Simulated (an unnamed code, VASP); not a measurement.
## One calculation of NbCu, two programs

```
CELL_PARAMETERS angstrom
0.00000 2.56221 2.56221
2.56221 0.00000 2.56221
2.56221 2.56221 0.00000
ATOMIC_POSITIONS crystal
Nb 0.00000 0.00000 0.00000
Cu 0.50000 0.50000 0.50000
```

Alike in both runs: task relaxation of cell and atoms; functional r2SCAN; k mesh 9 × 9 × 9; occupations fermi-dirac, width 0.05 eV; no spin polarisation.

|  | VASP | unnamed code |
| --- | --- | --- |
| version | VASP 6.6.1 | unnamed code |
| potentials or method | VASP PAW PBE potentials, release 64 (Nb_sv, Cu) | unnamed-code PAW |
| plane-wave cutoff (eV) | 600 | 500 |
| valence electrons in the cell | 24 | 32 |

|  | VASP | unnamed code | unnamed code less VASP |
| --- | --- | --- | --- |
| gap on the k mesh at the Fermi level, each at its own relaxed structure (eV) | none | none | - |
| relaxed volume (Å³/atom) | 16.48 | 16.48 | -0.009 |
| relaxed length of the cell vector where the two differ most in proportion (Å) | 3.599 | 3.599 | -0.0007 |

VASP's potentials were made for PBE, not for r2SCAN. A gap of «none» marks a metal or a gap that the smearing closes. VASP's potentials hold 24 valence electrons a cell and the unnamed code's 32, so a difference there can come from the potentials and not from the codes.

Noted on the unnamed code's run: the plane-wave basis is chosen anew once the cell has moved, so the energies of steps on either side of that aren't comparable.

Cost of the runs:

|  | VASP | unnamed code |
| --- | --- | --- |
| wall time | not given | 13 s |
| run on | 1 core | 2 threads |
| processor | AMD EPYC 9R45 (Zen 5) | Arm Neoverse V2 |
| launch command | `mpirun -np 1 vasp_std > vasp.out` | `dft run input.yaml --threads 2 --pin off --max-ram 5632MiB --backend cpu --events-out ev --progress --plain --runs-dir out` |

Each time is that of a single run on a shared host, so it is rough. The unnamed code's time covers its whole relaxation, of 6 steps. The unnamed code was a development build. These times show the scale of the cost.
